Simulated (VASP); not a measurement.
**Eu: single point with PBE**

Eu:

```
Eu
1.0
     0.00000    4.60600    0.00000
     0.00000    0.00000    4.60600
     4.60600    0.00000    0.00000
Eu
2
Direct
  0.00000 0.00000 0.00000
  0.50000 0.50000 0.50000
```

```yaml
Program: VASP 6.6.1
Task: single point
Functional: PBE
Potentials_or_basis: VASP PAW PBE potentials, release 64 (Eu)
Cutoff: 690 eV
k_mesh: 7 × 7 × 7
Occupations: fermi-dirac, width 0.05 eV
Spin: no spin polarisation
```

```json
{
 "Pressure": "-4.7 GPa",
 "Band gap on the k mesh": "zero (bands 17 and 18 overlap by 0.04 eV)"
}
```

Levels at points of the mesh, in eV from the Fermi level:
| k point | band 14 | band 15 | band 16 | band 17 | band 18 | band 19 |
| --- | --- | --- | --- | --- | --- | --- |
| (0.00, 0.00, 0.00) | -0.20 | -0.05 | -0.05 | -0.05 | 0.01 | 0.01 |

It took 5.5 min on 4 MPI ranks on AMD EPYC 7R43 64-Core Processor (Zen 3), on a shared host, peak memory 0.29 GiB a rank.

Caveat: the cell stands under tension; spin-orbit coupling is left out, which moves the levels of the heavy elements; semilocal functionals describe open f shells poorly, which spoils levels, moments and volumes. Spin polarisation is off, so any magnetic state and its effect on volume and gap are missing.
